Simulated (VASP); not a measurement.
**Ti: single point with r2SCAN**

Ti:

```
Ti
1.0
     2.77366    0.00000    0.00000
    -1.38683    2.54186    0.00000
     0.00000    0.00000    4.63842
Ti
2
Direct
  0.33333 0.66667 0.25000
  0.66667 0.33333 0.75000
```

This cell differs from its parent crystal: normal strain along x -0.0550, normal strain along z +0.0000.

```
Program             : VASP 6.6.1
Task                : single point
Functional          : r2SCAN
Potentials or basis : VASP PAW PBE potentials, release 64 (Ti_sv)
Cutoff              : 520 eV
k mesh              : 18 × 18 × 10
Occupations         : methfessel-paxton, width 0.05 eV
Spin                : no spin polarisation
```

| Property | Result |
| --- | --- |
| Pressure | 7.9 GPa |
| Largest force | 0.159 eV/Å |
| Band gap on the k mesh | zero (bands 12 and 13 overlap by 1.04 eV) |

Forces on the atoms (eV/Å):
```
Ti   0.000  0.159  0.000
Ti   0.000 -0.159  0.000
```

Stress tensor (GPa, compression positive):
```
14.21  0.00  0.00
 0.00  4.13  0.00
 0.00  0.00  5.24
```

Levels at points of the mesh, in eV from the Fermi level:
```csv
k point,band 8,band 9,band 10,band 11,band 12,band 13,band 14,band 15,band 16,band 17
"(0.00, 0.00, 0.00)",-33.78,-6.73,-3.01,0.48,0.55,0.83,1.14,1.35,1.83,1.99
"(0.50, 0.00, 0.00)",-33.95,-2.53,-2.47,-2.15,-0.49,0.47,0.83,1.39,3.92,4.03
"(0.00, 0.50, 0.00)",-33.86,-2.61,-2.40,-2.14,-0.93,0.57,1.00,1.10,3.86,4.09
"(0.00, 0.00, 0.50)",-33.84,-4.78,-4.78,-0.06,-0.06,0.54,0.54,1.25,1.25,3.17
"(0.50, 0.00, 0.50)",-34.04,-2.83,-2.83,-0.98,-0.98,1.62,1.62,2.01,2.01,4.00
"(0.00, 0.50, 0.50)",-33.95,-2.87,-2.87,-1.04,-1.04,1.17,1.17,2.36,2.36,4.00
```

Run time: 40 min on 1 thread of AMD EPYC 7R43 64-Core Processor (Zen 3) (shared host), peak memory 0.34 GiB.

Caveat: the cell differs from its parent crystal (normal strain along x -0.0550, normal strain along z +0.0000); the stress differs along the axes, from 4 to 14 GPa; the PAW data sets were made with another functional, which shifts forces and pressure a little.
